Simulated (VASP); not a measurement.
Here is a VASP 6.6.1 calculation.

Contents of INCAR:

```
PREC = Accurate ; ENCUT = 520
EDIFF = 1E-7 ; ISMEAR = -1
SIGMA = 0.01 ; LREAL = Auto
LASPH = T ; NELM = 120
ALGO = Normal ; ISIF = 2
LWAVE = F ; LCHARG = F
GGA = PE ; IBRION = 2
NSW = 90 ; EDIFFG = -0.02
GGA_COMPAT = F ; NELMIN = 4
ISYM = -1
```

File KPOINTS:

```
explicit points
1
Reciprocal
  0.25000000   0.25000000   0.25000000 1
```

POSCAR

```
Si18N24O
1.0
    7.6633883300      0.0000000000      0.0000000000
   -3.8316941700      6.6366889800      0.0000000000
    0.0000000000      0.0000000000      8.7784169900
Si N O
18 24 1
Direct
    0.2310993400      0.8249884700      0.2500000000
    0.4061108600      0.2310993400      0.0833333300
    0.8249884700      0.5938891400      0.0833333300
    0.1750115300      0.4061108600      0.2500000000
    0.5938891400      0.7689006600      0.2500000000
    0.7689006600      0.1750115300      0.0833333300
    0.2310993400      0.8249884700      0.5833333300
    0.4061108600      0.2310993400      0.4166666700
    0.8249884700      0.5938891400      0.4166666700
    0.1750115300      0.4061108600      0.5833333300
    0.5938891400      0.7689006600      0.5833333300
    0.7689006600      0.1750115300      0.4166666700
    0.2310993400      0.8249884700      0.9166666700
    0.4061108600      0.2310993400      0.7500000000
    0.8249884700      0.5938891400      0.7500000000
    0.1750115300      0.4061108600      0.9166666700
    0.5938891400      0.7689006600      0.9166666700
    0.7689006600      0.1750115300      0.7500000000
    0.3333333300      0.6666666700      0.2500000000
    0.6666666700      0.3333333300      0.0833333300
    0.9691753800      0.6699950300      0.2500000000
    0.2991803500      0.9691753800      0.0833333300
    0.6699950300      0.7008196500      0.0833333300
    0.3300049700      0.2991803500      0.2500000000
    0.0308246200      0.3300049700      0.0833333300
    0.7008196500      0.0308246200      0.2500000000
    0.3333333300      0.6666666700      0.5833333300
    0.6666666700      0.3333333300      0.4166666700
    0.9691753800      0.6699950300      0.5833333300
    0.2991803500      0.9691753800      0.4166666700
    0.6699950300      0.7008196500      0.4166666700
    0.3300049700      0.2991803500      0.5833333300
    0.0308246200      0.3300049700      0.4166666700
    0.7008196500      0.0308246200      0.5833333300
    0.3333333300      0.6666666700      0.9166666700
    0.6666666700      0.3333333300      0.7500000000
    0.9691753800      0.6699950300      0.9166666700
    0.2991803500      0.9691753800      0.7500000000
    0.6699950300      0.7008196500      0.7500000000
    0.3300049700      0.2991803500      0.9166666700
    0.0308246200      0.3300049700      0.7500000000
    0.7008196500      0.0308246200      0.9166666700
    0.0000000000      0.0000000000      0.6666670000
```

Potentials or basis: VASP PAW PBE potentials, release 64 (Si, N, O).

Launch:

```console
$ cat potpaw_PBE.64/Si/POTCAR potpaw_PBE.64/N/POTCAR potpaw_PBE.64/O/POTCAR > POTCAR
$ mpirun -np 1 vasp_std > vasp.out
```

Predict the energy gained by relaxing.

3.4 meV/atom.

Final structure:
```
Si N O
1.0
     7.66339    0.00000    0.00000
    -3.83169    6.63669    0.00000
     0.00000    0.00000    8.77842
Si N O
18 24 1
Cartesian
  -1.3831 5.4835 2.1951
  2.2212 1.5384 0.7283
  4.0522 3.9372 0.7328
  -0.2204 2.6994 2.1933
  1.6105 5.0983 2.1978
  5.2148 1.1533 0.7312
  -1.3941 5.4859 5.1143
  2.2262 1.5426 3.6506
  4.0493 3.9365 3.6501
  -0.2061 2.6880 5.1123
  1.6128 5.0883 5.1270
  5.2209 1.1548 3.6502
  -1.3894 5.4819 8.0543
  2.2187 1.5484 6.5774
  4.0376 3.9486 6.5922
  -0.2175 2.7003 8.0544
  1.6055 5.0941 8.0539
  5.2257 1.1507 6.5903
  0.0030 4.4282 2.1952
  3.8287 2.2085 0.7310
  4.8688 4.4410 2.1930
  -1.4236 6.4409 0.7338
  2.4551 4.6451 0.7369
  1.3767 1.9915 2.1892
  -1.0370 2.1958 0.7331
  5.2553 0.1958 2.1924
  -0.0058 4.4278 5.1116
  3.8362 2.2079 3.6422
  4.8796 4.4010 5.1220
  -1.4239 6.4427 3.6547
  2.4568 4.6493 3.6585
  1.4292 2.0680 5.1073
  -1.0309 2.1921 3.6552
  5.2085 0.1951 5.1208
  -0.0044 4.4288 8.0623
  3.8374 2.2089 6.5928
  4.8626 4.4445 8.0493
  -1.3769 6.4416 6.5838
  2.4024 4.5688 6.5971
  1.3750 1.9873 8.0460
  -1.0478 2.2356 6.5826
  5.2555 0.1940 8.0500
  0.0001 0.0001 5.8530
```

Cost: the PBE relaxation behind this (43 atoms in its input) took 19 min (wall time) on one MPI rank of Intel Xeon 6975P-C (Granite Rapids). The host was shared with other jobs, which can slow a run.
